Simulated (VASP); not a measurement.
Set up this calculation in VASP 6.6.1, as the native input.

```
Task                   : single point
Functional             : PBE
Potentials or basis    : VASP PAW PBE potentials, release 64 (B, N)
Cutoff                 : 520 eV
k mesh                 : 1 × 1 × 1, shifted
Occupations            : gaussian, width 0.01 eV
Spin                   : collinear spin
Fixed moment           : 2 μB
Dipole correction      : no
Further INCAR settings : LREAL = Auto; ALGO = Normal; EDIFF = 1e-06; NBANDS = 325
```

The structure of BN (a cell with a defect) lies in POSCAR:

```
BN
1.0
    9.9533750500     -0.0000000029      0.0000000000
   -4.9766875225      8.6198756414      0.0000000000
    0.0000000000      0.0000000000     12.9909657500
B N
63 63
Direct
    0.0837715787      0.1670839782      0.1263805344
    0.1635761002      0.0766184270      0.3749882167
    0.0839704228      0.1676926696      0.6236447791
    0.1672298236      0.0843803582      0.8750201973
    0.0839147734      0.4173412882      0.1265205224
    0.1612499794      0.3254655561      0.3749738453
    0.0841127890      0.4179476718      0.6235231651
    0.1672628668      0.3344218524      0.8750248752
    0.0838765451      0.6670329377      0.1258522048
    0.1740295364      0.5840420767      0.3749810096
    0.0840730315      0.6676386246      0.6241854676
    0.1672982173      0.5844332344      0.8750156900
    0.0837059951      0.9168870345      0.1255510362
    0.1666067142      0.8299740208      0.3749935224
    0.0839046025      0.9174951247      0.6244697191
    0.1672508379      0.8343859546      0.8750137227
    0.3338496088      0.1670819077      0.1263838947
    0.4166231420      0.0804765128      0.3749773015
    0.3340472757      0.1676896039      0.6236010967
    0.4172309098      0.0843619952      0.8750073720
    0.3340975548      0.4176485607      0.1275018960
    0.4145703647      0.3253873958      0.3749425929
    0.3342954291      0.4182579321      0.6224982822
    0.4172405097      0.3344214428      0.8749965632
    0.3340028447      0.6670610699      0.1273579701
    0.3341989999      0.6676670393      0.6226654118
    0.4172652980      0.5844465066      0.8749920222
    0.3338754797      0.9169184963      0.1257960228
    0.4183610906      0.8306362398      0.3749999818
    0.3340727770      0.9175247534      0.6242171247
    0.4172363548      0.8343561666      0.8750080156
    0.5838634286      0.1670957822      0.1255557717
    0.6670896496      0.0835775323      0.3750126070
    0.5840619261      0.1677036869      0.6244380118
    0.6672098745      0.0843412327      0.8750212316
    0.5839745469      0.4173434626      0.1265602911
    0.6650655426      0.3328260980      0.3749785122
    0.5841727103      0.4179520538      0.6234164028
    0.6672302561      0.3343964809      0.8750036327
    0.5836004641      0.6670611097      0.1273460070
    0.6606975407      0.5842874616      0.3749905551
    0.5837997977      0.6676691557      0.6226411030
    0.6672164328      0.5844320481      0.8749916308
    0.5837275786      0.9169268100      0.1259886569
    0.6629799634      0.8306605560      0.3750314404
    0.5839270149      0.9175351973      0.6240238592
    0.6671996124      0.8343550287      0.8750126565
    0.8337691300      0.1670973332      0.1255449536
    0.9143855033      0.0805437015      0.3750186199
    0.8339681743      0.1677056002      0.6244780435
    0.9172089556      0.0843593595      0.8750329441
    0.8338655856      0.4171849907      0.1255889615
    0.9181472719      0.3328036835      0.3749923960
    0.8340627962      0.4177919599      0.6244273623
    0.9172474716      0.3343967711      0.8750310452
    0.8336893928      0.6670321669      0.1258065491
    0.9165101907      0.5824092192      0.3749956449
    0.8338872034      0.6676397983      0.6242065418
    0.9172484216      0.5844152380      0.8750119186
    0.8335694573      0.9169099724      0.1257599524
    0.9140406137      0.8300045620      0.3750155415
    0.8337688573      0.9175188724      0.6242593151
    0.9172139034      0.8343847515      0.8750146569
    0.0841970951      0.1637004798      0.3750144751
    0.1671216570      0.0838010504      0.1264082960
    0.0839425308      0.1676968611      0.8750328295
    0.1673204282      0.0844075860      0.6235996462
    0.0889055061      0.4151980587      0.3749786010
    0.1671613495      0.3338115260      0.1278536444
    0.0839445273      0.4176869442      0.8750317788
    0.1673587754      0.3344181918      0.6221885219
    0.0838418063      0.6638403873      0.3749949455
    0.1670999211      0.5837539169      0.1263995759
    0.0839426376      0.6676929651      0.8750160049
    0.1672958554      0.5843596766      0.6236492425
    0.0815743003      0.9125669497      0.3750032455
    0.1671028809      0.8337823316      0.1255903934
    0.0839416941      0.9177025157      0.8750180659
    0.1673004603      0.8343881545      0.6244410416
    0.3300846520      0.1635401381      0.3749461717
    0.4171149806      0.0838219763      0.1258829599
    0.3339360625      0.1676976130      0.8750075621
    0.4173125647      0.0844290693      0.6241043970
    0.4170936549      0.3338076562      0.1278992442
    0.3339324662      0.4176809227      0.8749978482
    0.4172918457      0.3344158418      0.6220657839
    0.3354400347      0.6688250942      0.3749849895
    0.4171037922      0.5837682348      0.1264039132
    0.3339372947      0.6676914287      0.8750006053
    0.4173027349      0.5843769720      0.6235895309
    0.3330676294      0.9153002768      0.3749844000
    0.4171433053      0.8338322359      0.1259823823
    0.3339369160      0.9176952009      0.8750096810
    0.4173406589      0.8344371439      0.6240342200
    0.5828011849      0.1670690468      0.3749894282
    0.6671461603      0.0838799379      0.1254318224
    0.5839320668      0.1676906231      0.8750080642
    0.6673444168      0.0844875808      0.6245821272
    0.5767545796      0.4152828472      0.3749608533
    0.6671300342      0.3338460225      0.1258994163
    0.5839261468      0.4176857993      0.8749866341
    0.6673273841      0.3344533048      0.6240878729
    0.5843926602      0.6691643659      0.3750157039
    0.6670923713      0.5837464198      0.1263684321
    0.5839376316      0.6676901583      0.8749933596
    0.6672908758      0.5843543960      0.6236150284
    0.5850625591      0.9193627880      0.3750264614
    0.6671174805      0.8338316993      0.1259274025
    0.5839361595      0.9176899834      0.8750175870
    0.6673159867      0.8344396605      0.6240777242
    0.8348172100      0.1670607173      0.3750129830
    0.9171395764      0.0838227515      0.1259263490
    0.8339388072      0.1676895687      0.8750346868
    0.9173380791      0.0844301892      0.6241016324
    0.8329463153      0.4153378783      0.3749881319
    0.9171613189      0.3338449199      0.1258376971
    0.8339365641      0.4176884401      0.8750167540
    0.9173584185      0.3344508081      0.6241953166
    0.8307635621      0.6638779890      0.3750034451
    0.9171149358      0.5837889706      0.1256484153
    0.8339349029      0.6676914531      0.8750014611
    0.9173110695      0.5843948614      0.6243803586
    0.8331020297      0.9154828535      0.3750330522
    0.9170984156      0.8337787761      0.1254935190
    0.8339390172      0.9176942919      0.8750249592
    0.9172968787      0.8343864658      0.6245334539
```

The input as run:

INCAR

```
PREC = Accurate
ENCUT = 520
EDIFF = 1E-6
ISMEAR = 0
SIGMA = 0.01
LREAL = Auto
LASPH = True
NELM = 150
ALGO = Normal
ISIF = 2
LWAVE = False
LCHARG = False
ISPIN = 2
MAGMOM = 0 0 0 0 0 0.08 0 0 0 0.01 0 0 0 0 0 0 0 0.01 0 0 0 0.08 0 0 0 0 0 0 0 0 0 0 0 0 0 0 0 0 0 0 0.01 0 0 0 0 0 0 0 0.01 0 0 0 0 0 0 0 0 0 0 0 0 0 0 0.03 0 0 0 0.01 0 0 0 0.02 0 0 0 0 0 0 0 0.02 0 0 0 0 0 0 0.3 0 0 0 0.02 0 0 0 0 0 0 0 0.01 0 0 0 0.3 0 0 0 0.01 0 0 0 0 0 0 0 0 0 0 0 0.02 0 0 0 0.03 0 0 0
LORBIT = 11
NUPDOWN = 2.0
GGA = PE
NBANDS = 325
LUSENCCL = False
```

KPOINTS

```
Automatic mesh
0
Gamma
  1 1 1
  0.25 0.25 0.25
```

Potentials or basis: VASP PAW PBE potentials, release 64 (B, N).

Command:

```sh
$ cat potpaw_PBE.64/B/POTCAR potpaw_PBE.64/N/POTCAR > POTCAR
$ mpirun -np 1 vasp_std > vasp.out
```

It gave:

```
Pressure                                              : 8.0 GPa
Largest force                                         : 0.101 eV/Å
Net moment                                            : 2.00 μB per cell
Site moments                                          : B -0.00, +0.01, +0.00, +0.17 (each value once); N +0.03, +0.00, +0.01, +0.02, -0.00, +0.38 (each value once) μB
Valence electrons inside the program's atomic spheres : B 2.21, 2.23, 2.00, 2.20, 2.19, 1.99, 2.22, 2.15, 2.18 (each value once); N 4.04, 4.02, 4.05, 3.87, 4.03, 3.88 (each value once)
```

Caveat: the k points lie up to 0.36 Å⁻¹ apart; the moment is held away from its start; the total moment is fixed, so each spin has its own Fermi level and the state may be an excited one.

Run time: 8.8 min on 1 × NVIDIA H100 80GB with 1 thread of AMD EPYC 7R13 Processor (Zen 3), with other jobs on the host, peak memory 3.7 GiB.
